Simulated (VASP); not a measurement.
# Ti11O20 in VASP: single point with PBEsol

Aim: the single point of Ti11O20 with PBEsol.

Program: VASP 6.6.1. These are calculated values, not measurements. Logs are shortened: lines on timing, memory, paths and dates and some standing lists are left out, and cuts for length are marked.

## 1. The cell of the first run

The cell holds a slab with vacuum, 31 atoms: a = 5.451 Å, b = 5.451 Å, c = 25.894 Å, α = 90.00°, β = 90.00°, γ = 73.10°.

## 2. Single point, PBEsol

The input, INCAR:

```
  ALGO = Normal
  DIPOL = 0.5 0.5 0.500
  EDIFF = 1E-6
  ENCUT = 520
  GGA = PS
  GGA_COMPAT = F
  IDIPOL = 3
  ISIF = 2
  ISMEAR = 0
  LASPH = T
  LCHARG = F
  LDIPOL = T
  LREAL = Auto
  LWAVE = F
  NBANDS = 147
  NELM = 120
  NELMDL = -8
  PREC = Accurate
  SIGMA = 0.05
```

The input, KPOINTS:

```
k-points
0
Gamma
  5 5 1
```

The input, POSCAR:

```
Ti11O20
1.0
    5.4513521720      0.0000000000      0.0000000000
    1.5845033441      5.2159936403      0.0000000000
    0.0000000000      0.0000000000     25.8940369728
Ti O
11 20
Direct
    0.2252040765      0.2252040765      0.2896419746
    0.8378061148      0.8378061148      0.3317135797
    0.4504081531      0.4504081531      0.3737851848
    0.0630101913      0.0630101913      0.4158567899
    0.6756122296      0.6756122296      0.4579283949
    0.2882142678      0.2882142678      0.5000000000
    0.9008163061      0.9008163061      0.5420716051
    0.5134183444      0.5134183444      0.5841432101
    0.1260203826      0.1260203826      0.6262148152
    0.7386224209      0.7386224209      0.6682864203
    0.3512244592      0.3512244592      0.7103580254
    0.6177252043      0.6177252043      0.3225522785
    0.1422448581      0.5333673715      0.3317135797
    0.5333673715      0.1422448581      0.3317135797
    0.0578870253      0.0578870253      0.3408748809
    0.8429292808      0.8429292808      0.4066954886
    0.3674489346      0.7585714480      0.4158567899
    0.7585714480      0.3674489346      0.4158567899
    0.2830911018      0.2830911018      0.4250180911
    0.0681333573      0.0681333573      0.4908386988
    0.5926530111      0.9837755246      0.5000000000
    0.9837755246      0.5926530111      0.5000000000
    0.5082951784      0.5082951784      0.5091613012
    0.2933374338      0.2933374338      0.5749819089
    0.8178570877      0.2089796011      0.5841432101
    0.2089796011      0.8178570877      0.5841432101
    0.7334992549      0.7334992549      0.5933045114
    0.5185415104      0.5185415104      0.6591251191
    0.0430611642      0.4341836776      0.6682864203
    0.4341836776      0.0430611642      0.6682864203
    0.9587033314      0.9587033314      0.6774477215
```

Potentials or basis: VASP PAW PBE potentials, release 64 (Ti_sv, O).

The run is started by

```bash
> cat potpaw_PBE.64/Ti_sv/POTCAR potpaw_PBE.64/O/POTCAR > POTCAR
> mpirun -np 1 vasp_std > vasp.out
```

OUTCAR:

```text
EDIFF = 1E-6
   ENCUT = 520
   GGA = PS
   ISIF = 2
   ISMEAR = 0
   LASPH = T
   LREAL = Auto
   NELM = 120
   NELMDL = -8
   PREC = Accurate

 ion  position               nearest neighbor table
   1  0.225  0.225  0.290-  13 1.94  14 1.94  15 1.98
   2  0.838  0.838  0.332-  15 1.94  12 1.94  16 1.94  14 1.98  13 1.98
   3  0.450  0.450  0.374-  17 1.94  18 1.94  14 1.94  13 1.94  12 1.98  19 1.98
   4  0.063  0.063  0.416-  19 1.94  20 1.94  16 1.94  15 1.94  18 1.98  17 1.98
   5  0.676  0.676  0.458-  18 1.94  17 1.94  21 1.94  22 1.94  16 1.98  23 1.98
   6  0.288  0.288  0.500-  20 1.94  24 1.94  19 1.94  23 1.94  22 1.98  21 1.98
   7  0.901  0.901  0.542-  25 1.94  26 1.94  22 1.94  21 1.94  27 1.98  20 1.98
   8  0.513  0.513  0.584-  23 1.94  27 1.94  24 1.94  28 1.94  26 1.98  25 1.98
   9  0.126  0.126  0.626-  26 1.94  25 1.94  29 1.94  30 1.94  31 1.98  24 1.98
  10  0.739  0.739  0.668-  28 1.94  31 1.94  27 1.94  30 1.98  29 1.98
  11  0.351  0.351  0.710-  30 1.94  29 1.94  28 1.98
  12  0.618  0.618  0.323-   2 1.94   3 1.98
  13  0.142  0.533  0.332-   1 1.94   3 1.94   2 1.98
  14  0.533  0.142  0.332-   3 1.94   1 1.94   2 1.98
  15  0.058  0.058  0.341-   2 1.94   4 1.94   1 1.98
  16  0.843  0.843  0.407-   2 1.94   4 1.94   5 1.98
  17  0.367  0.759  0.416-   5 1.94   3 1.94   4 1.98
  18  0.759  0.367  0.416-   5 1.94   3 1.94   4 1.98
[... 10 lines left out ...]
  29  0.043  0.434  0.668-   9 1.94  11 1.94  10 1.98
  30  0.434  0.043  0.668-  11 1.94   9 1.94  10 1.98
  31  0.959  0.959  0.677-  10 1.94   9 1.98

  LATTYP: Found a base centered orthorhombic cell.
 ALAT       =     6.4930046599
 B/A-ratio  =     1.3489003249
 C/A-ratio  =     3.9879898951

  Lattice vectors:

 A1 = (  -1.5845033441,  -5.2159936403,   0.0000000000)
 A2 = (   5.4513521720,   0.0000000000,   0.0000000000)
 A3 = (   0.0000000000,   0.0000000000,  25.8940369728)

Analysis of symmetry for initial positions (statically):
=====================================================================
 Subroutine PRICEL returns:
 Original cell was already a primitive cell.

 Routine SETGRP: Setting up the symmetry group for a
 base centered orthorhombic supercell.

 Subroutine GETGRP returns: Found  4 space group operations
 (whereof  2 operations were pure point group operations)
 out of a pool of  8 trial point group operations.

The static configuration has the point symmetry C_1h.
 The point group associated with its full space group is C_2h.

Analysis of symmetry for dynamics (positions and initial velocities):
[... 167 lines left out ...]
   EMIN   =  10.00;   EMAX   =-10.00  energy-range for DOS
   EFERMI =   0.00;   METHOD = LEGACY
   ISMEAR =     0;   SIGMA  =   0.05  broadening in eV -4-tet -1-fermi 0-gaus
   EFERMI_NEDOS =   21; number of points for ismear=-14 and -15
   IALGO  =     38    algorithm
   IMIX   =      4    mixing-type and parameters
     AMIX     =   0.40;   BMIX     =  1.00
     AMIX_MAG =   1.60;   BMIX_MAG =  1.00
  volume/ion in A,a.u.               =      23.75       160.28
  Fermi-wavevector in a.u.,A,eV,Ry     =   1.145147  2.164014 17.842166  1.311362
  Thomas-Fermi vector in A             =   2.281837
   LORBIT       =      0    0 simple, 1 ext, 2 COOP (PROOUT), +10 PAW based schemes
   GGA     = PS    functional components
   LHFCALC =     F    Hartree Fock is set to
   AEXX    =    0.0000 exact exchange contribution
   IVDW    =     0    specifies the selected vdW correction
   LEPSILON=     F    determine dielectric tensor
   LRPA    =     F    only Hartree local field effects (RPA)
 non-spin polarized calculation
 Gauss-broadening in eV      SIGMA  =   0.05
  energy-cutoff  :      520.00
  volume of cell :      736.28
 maximum number of plane-waves:     19850
 NGX is ok and might be reduce to    42

 number of electron     252.0000010 magnetization

 dipolmoment           0.000000      0.000000      0.000012 electrons x Angstroem

 Free energy of the ion-electron system (eV)
  ---------------------------------------------------
  ext. energy  EPLUGINS =         0.00000000
  ---------------------------------------------------
  free energy    TOTEN  =      -280.48480451 eV

  energy without entropy =     -280.45480908  energy(sigma->0) =     -280.46980680

 E-fermi :   1.2220     XC(G=0):  -6.1535

 val. band max:        1.2204103640   @ k =   0.0000   0.0000   0.0000
 cond. band min:       1.2382592855   @ k =  -0.4000   0.4000   0.0000
 fundamental gap:      0.0178489216
 Fermi energy:         1.2219536227

 k-point     1 :       0.0000    0.0000    0.0000
  band No.  band energies     occupation
      1     -57.1902      2.00000
      2     -57.1901      2.00000
      3     -57.0732      2.00000
      4     -57.0707      2.00000
      5     -57.0616      2.00000
      6     -57.0461      2.00000
[... 1258 lines left out ...]
    137       2.0966      0.00000
    138       2.1463      0.00000
 [bands above 138 left out]

------------------------ aborting loop because EDIFF is reached ----------------------------------------

 vacuum level on the upper side and lower side of the slab       (xc-potential included)        -0.339        -0.339

  FORCE on cell =-STRESS in cart. coord.  units (eV):
  Direction    XX          YY          ZZ          XY          YZ          ZX
  --------------------------------------------------------------------------------------
  -------------------------------------------------------------------------------------
  Total       -8.3136660     -6.1738900    -11.8685461     -3.5219421      1.6254136      2.1925198
  in kB      -18.0909803    -13.4347137    -25.8265887     -7.6639336      3.5369865      4.7710398
  external PRESSURE =     -19.1174276 kB  Pullay stress =       0.0000000 kB

 VOLUME and BASIS-vectors are now :
 -----------------------------------------------------------------------------
  energy-cutoff  :      520.00
  volume of cell :      736.28
      direct lattice vectors                 reciprocal lattice vectors
     5.451352172  0.000000000  0.000000000     0.183440726 -0.055725230  0.000000000
     1.584503344  5.215993640  0.000000000     0.000000000  0.191718025  0.000000000
     0.000000000  0.000000000 25.894036973     0.000000000  0.000000000  0.038618930

 POSITION                                       TOTAL-FORCE (eV/Angst)
 -----------------------------------------------------------------------------------
      1.58450      1.17466      7.50000         0.125326      0.092910      4.676214
      5.89468      4.36999      8.58940        -2.619708     -1.942106      1.626201
      3.16901      2.34933      9.67881         1.539772      1.141502     -0.210228
      0.44333      0.32866     10.76821         0.072856      0.054012      0.866509
      4.75351      3.52399     11.85761        -0.224489     -0.166424      0.207803
      2.02783      1.50332     12.94702         0.000000     -0.000000      0.000000
[... 23 lines left out ...]
      2.43512      0.22461     17.30463         0.615684      0.409680      2.035656
      6.74530      5.00059     17.54186        -1.166837     -0.865029     -0.273013
 -----------------------------------------------------------------------------------
    total drift:                                0.000586      0.000434      0.001637

  FREE ENERGIE OF THE ION-ELECTRON SYSTEM (eV)
  ---------------------------------------------------
  free  energy   TOTEN  =      -280.4848045092 eV

  energy  without entropy=     -280.4548090812  energy(sigma->0) =     -280.46980680

 vacuum level on the upper side and lower side of the slab         4.337         4.337
```

It took 1.6 h on 1 thread of Oxide Virtual Turin-like, shared host; peak memory 1 GiB.

What came out:

```yaml
Free_energy: -280.4848 eV
Largest_force: 4.679 eV/Å
Band_gap_on_the_k_mesh: zero (filled and empty bands touch)
```

Forces in eV/Å, atoms in the order of the input:
```
Ti   0.125  0.093  4.676
Ti  -2.620 -1.942  1.626
Ti   1.540  1.142 -0.210
Ti   0.073  0.054  0.867
Ti  -0.224 -0.166  0.208
Ti   0.000  0.000  0.000
Ti   0.224  0.166 -0.208
Ti  -0.073 -0.054 -0.867
Ti  -1.540 -1.142  0.210
Ti   2.620  1.942 -1.626
Ti  -0.125 -0.093 -4.676
O    1.167  0.865  0.273
O   -0.616 -0.410 -2.036
O   -0.571 -0.470 -2.036
O    1.089  0.807 -2.179
O    0.117  0.087 -0.999
O   -0.169  0.113 -0.005
O    0.059 -0.195 -0.005
O   -0.030 -0.022 -0.202
O   -0.035 -0.026 -0.025
O    0.002 -0.003  0.000
O   -0.002  0.003  0.000
O    0.035  0.026  0.025
O    0.030  0.022  0.202
O   -0.059  0.195  0.005
O    0.169 -0.113  0.005
O   -0.117 -0.087  0.999
O   -1.089 -0.807  2.179
O    0.571  0.470  2.036
O    0.616  0.410  2.036
O   -1.167 -0.865 -0.273
```

Caveat: the PAW data sets were made with another functional, which shifts forces and pressure a little; semilocal functionals often make such compounds metallic where correlation or magnetic order opens a gap, which also shifts bond lengths.
